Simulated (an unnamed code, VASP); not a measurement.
## RuF2 in VASP and in the unnamed code

```
Ru F
1.0
     3.70198    0.00000    0.00000
     0.00000    3.70198    0.00000
     0.00000    0.00000    5.32942
Ru F
2 4
Direct
  0.00000 0.00000 0.00000
  0.50000 0.50000 0.50000
  0.00000 0.50000 0.20300
  0.00000 0.50000 0.70300
  0.50000 0.00000 0.29700
  0.50000 0.00000 0.79700
```

Alike in both runs: task single point; functional PBE; k mesh 6 × 6 × 4; occupations gaussian, width 0.1 eV; collinear spin.

|  | VASP | unnamed code |
| --- | --- | --- |
| version | VASP 6.6.1 | unnamed code |
| potentials or method | VASP PAW PBE potentials, release 64 (Ru_pv, F) | scalar-relativistic, plane waves, PAW |
| plane-wave cutoff (eV) | 520 | 420 |
| valence electrons in the cell | 56 | 60 |

|  | VASP | unnamed code | unnamed code less VASP |
| --- | --- | --- | --- |
| gap on the k mesh at the Fermi level (eV) | none | none | - |
| pressure (GPa) | 6.8 | 6.9 | +0.14 |
| traceless stress, the component that is largest in VASP (GPa) | -1.98 | -1.91 | +0.071 |
| rms of the force components (eV/Å) | 0.260 | 0.252 | -0.0087 |
| net moment per atom (μB) | 0.67 | 0.67 | 0.000 |
| size of the moment on the site where the two differ most (μB) | 1.78 | 1.43 | -0.345 |

Site moments also hang on the region over which each program counts them. Atom by atom the forces differ by 0.009 eV/Å (rms over components). A gap of «none» marks a metal or a gap that the smearing closes. VASP's potentials hold 56 valence electrons a cell and the unnamed code's 60, so a difference there can come from the potentials and not from the codes.

Cost of the runs:

|  | VASP | unnamed code |
| --- | --- | --- |
| wall time | not given | 19 s |
| run on | 1 core | 1 thread |
| processor | AMD EPYC 9R45 (Zen 5) | Arm Neoverse V2 |
| launch command | `mpirun -np 1 vasp_std > vasp.out` | `dft run input.yaml --threads 1 --pin off --max-ram 2560MiB --backend cpu --events-out ev --progress --plain --runs-dir out` |

Each run was timed once on a shared host, so it is rough. A time includes anything else that the run computed. The unnamed code was a development build.
